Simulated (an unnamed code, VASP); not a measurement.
**Zn in VASP and in the unnamed code**

```
Zn
1.0
     2.44000    0.00000    0.00000
    -1.22000    2.11310    0.00000
     0.00000    0.00000   22.00000
Zn
1
Direct
  0.00000 0.00000 0.50000
```

Alike in both runs: task relaxation of cell and atoms; functional PBE; k mesh 15 × 15 × 1; occupations fermi-dirac, width 0.03 eV; no spin polarisation.

```csv
,VASP,unnamed code
version,VASP 6.6.1,unnamed code
potentials or method,"VASP PAW PBE potentials, release 64 (Zn)","PAW with the unnamed code's default frozen-core files, scalar-relativistic"
plane-wave cutoff (eV),500,420
valence electrons in the cell,12,12
```

|  | VASP | unnamed code | unnamed code less VASP |
| --- | --- | --- | --- |
| relaxed volume (Å³/atom) | 124.70 | 134.53 | +9.831 |
| relaxed cell length with the largest relative difference (Å) | 21.999 | 23.800 | +1.8014 |

One of these differences is far larger than is usual between the two programs; its cause wasn't traced. The unnamed code's warnings: slab cell height set.

Time and hardware:

- unnamed code: 5.9 s of wall time on 1 thread of an Intel Xeon 6975P-C (Granite Rapids), started by `dft run input.yaml --threads 1 --pin off --max-ram 3584MiB --backend cpu --events-out ev --progress --plain --runs-dir out`.

Each run was timed once on a shared host, so it is rough. The unnamed code's time covers its whole relaxation, of 5 steps. The unnamed code was a development build. These times show the scale of the cost.
